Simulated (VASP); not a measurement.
## Fe: single point with PBE

Fe:

```
Fe
1.0
     0.00000    1.70173    1.70173
     1.70173    0.00000    1.70173
     1.70173    1.70173    0.00000
Fe
1
Direct
  0.00000 0.00000 0.00000
```

- Program: VASP 6.6.1
- Task: single point
- Functional: PBE
- Potentials or basis: VASP PAW PBE potentials, release 64 (Fe)
- Cutoff: 520 eV
- k mesh: 18 × 18 × 18
- Occupations: fermi-dirac, width 0.0612256 eV
- Spin: no spin polarisation

| Property | Result |
| --- | --- |
| Pressure | 11.9 GPa |
| Band gap on the k mesh | zero (band 4 reaches 8.58 eV, above the bottom of band 5 at 6.49 eV) |

Levels at points of the mesh, in eV from the Fermi level:
| k point | band 1 | band 2 | band 3 | band 4 | band 5 | band 6 | band 7 | band 8 |
| --- | --- | --- | --- | --- | --- | --- | --- | --- |
| (0.00, 0.00, 0.00) | -9.03 | -1.70 | -1.70 | -1.70 | -0.06 | -0.06 | 23.66 | 29.44 |
| (0.50, 0.00, 0.00) | -5.05 | -1.81 | -1.81 | 0.22 | 1.07 | 1.07 | 8.74 | 22.21 |
| (0.50, 0.50, 0.00) | -5.19 | -4.41 | 1.03 | 1.36 | 1.36 | 3.39 | 12.19 | 16.70 |

Run time: 28 s on 1 thread of Intel Xeon 6975P-C, on a shared host, peak memory 0.13 GiB.

Caveat: the run has no spin polarisation. Spin polarisation is off, so any magnetic state and its effect on volume and gap are missing.
